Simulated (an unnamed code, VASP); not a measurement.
# Two plane-wave programs on CuO

File INCAR:

```
PREC     = Accurate       # precision mode
ENCUT    = 520            # plane-wave cutoff, eV
EDIFF    = 1E-7           # SCF threshold, eV
ISMEAR   = -1             # smearing method
SIGMA    = 0.01           # smearing width, eV
LREAL    = False          # projectors in reciprocal space
LASPH    = True           # aspherical terms in the spheres
NELM     = 80             # most SCF steps
ALGO     = Normal         # electronic algorithm
ISIF     = 2              # what is computed and relaxed
LWAVE    = False          # write WAVECAR
LCHARG   = True           # write CHGCAR
GGA      = PS             # functional
LELF     = True           # ELF
LVHAR    = True         
NBANDS   = 25             # bands
```

Contents of KPOINTS:

```
regular mesh
0
Gamma
  16 16 8
```

File POSCAR:

```
CuO
1.0
    2.3446500000     -1.7134000000      0.0000000000
    2.3446500000      1.7134000000      0.0000000000
   -0.8605500000      0.0000000000      5.0594400000
Cu O
2 2
Direct
    0.0032000000      0.4968000000      0.0000000000
    0.4968000000      0.0032000000      0.5000000000
    0.5714000000      0.4056000000      0.2537000000
    0.4056000000      0.5714000000      0.7537000000
```

Input for the unnamed code:

```yaml
crystal:
  lattice:
    - [2.34465, -1.7134, 0.0]
    - [2.34465, 1.7134, 0.0]
    - [-0.86055, 0.0, 5.05944]
  atoms:
    - { symbol: Cu, position: [0.0032, 0.4968, 0.0] }
    - { symbol: Cu, position: [0.4968, 0.0032, 0.5] }
    - { symbol: O, position: [0.5714, 0.4056, 0.2537] }
    - { symbol: O, position: [0.4056, 0.5714, 0.7537] }
basis:
  ecutwfc: 420
kpoints:
  mp_grid: { grid: [16, 16, 8] }
hamiltonian:
  xc: pbesol
scf:
  occupations: { method: fermi_dirac, width: 0.01 }
output:
  forces: true
  stress: true
  eigenvalues: true
```

Alike in both runs: task single point; functional PBEsol; k mesh 16 × 16 × 8; occupations fermi-dirac, width 0.01 eV; no spin polarisation.

|  | VASP | unnamed code |
| --- | --- | --- |
| version | VASP 6.6.1 | unnamed code |
| potentials or method | VASP PAW PBE potentials, release 64 (Cu, O) | scalar-relativistic, plane waves, PAW |
| plane-wave cutoff (eV) | 520 | 420 |
| valence electrons in the cell | 34 | 50 |

|  | VASP | unnamed code | unnamed code less VASP |
| --- | --- | --- | --- |
| gap on the k mesh at the Fermi level (eV) | none | none | - |
| pressure (GPa) | -2.1 | -2.7 | -0.66 |
| traceless stress, the component that is largest in VASP (GPa) | 1.92 | 2.30 | +0.372 |
| rms of the force components (eV/Å) | 0.431 | 0.424 | -0.0072 |

VASP's potentials were made for PBE, not for PBEsol. Atom by atom the forces differ by 0.022 eV/Å (rms over components). A gap of «none» marks a metal or a gap that the smearing closes. With one functional, cell and mesh, what is left measures potentials, basis and numerics. VASP's potentials hold 34 valence electrons a cell and the unnamed code's 50, so a difference there can come from the potentials and not from the codes.

Cost of the runs:

- unnamed code: 56 s of wall time on 1 thread of an Intel Xeon at 2.7 GHz, started by `dft run input.yaml --threads 1 --pin off --max-ram 2560MiB --backend cpu --events-out ev --progress --plain --runs-dir out`.

Each time is that of a single run on a host shared with other jobs, which can slow it. A time includes anything else that the run computed. The unnamed code was a development build.
